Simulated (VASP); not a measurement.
Write the native input for VASP 6.6.1 that does the following.

```yaml
Task: single point
Functional: PBE
Potentials_or_basis: VASP PAW PBE potentials, release 64 (Ni, H)
Cutoff: 520 eV
k_mesh: 6 × 6 × 4
Occupations: gaussian, width 0.1 eV
Spin: no spin polarisation
Dipole_correction: no
Further_INCAR_settings: ALGO = Normal; EDIFF = 1e-06; NBANDS = 24
```

The structure of Ni3H2 lies in POSCAR:

```
Ni3H2
1.0
    2.5754003950      0.0000000000      0.0000000000
   -1.2877001975      2.2303621670      0.0000000000
    0.0000000000      0.0000000000      6.3741629857
Ni H
3 2
Direct
    0.0000000000      0.0000000000      0.0000000000
    0.3333333333      0.6666666667      0.6594525211
    0.6666666667      0.3333333333      0.3405474789
    0.3333333333      0.6666666667      0.1803519700
    0.6666666667      0.3333333333      0.8196480300
```

One way to write it, as run:

INCAR

```
PREC = Accurate ; ENCUT = 520
EDIFF = 1E-6 ; ISMEAR = 0
SIGMA = 0.1 ; LREAL = False
LASPH = True ; NELM = 100
ALGO = Normal ; ISIF = 2
LWAVE = False ; LCHARG = False
GGA = PE ; NBANDS = 24
```

KPOINTS

```
Automatic mesh
0
Gamma
  6 6 4
```

Potentials or basis: VASP PAW PBE potentials, release 64 (Ni, H).

Command:

```sh
$ cat potpaw_PBE.64/Ni/POTCAR potpaw_PBE.64/H/POTCAR > POTCAR
$ mpirun -np 1 vasp_std > vasp.out
```

Results of the run:

The pressure is 0.3 GPa and the largest force is 0.012 eV/Å. The band gap on the k mesh is zero (bands 16 and 17 overlap by 2.34 eV).

Caveat: the k points lie up to 0.47 Å⁻¹ apart, too coarse for converged energies and pressures of a metal.

Run time: 31 s on 1 thread of AMD EPYC 7R13 Processor (Zen 3), with other jobs on the host, peak memory 0.12 GiB.
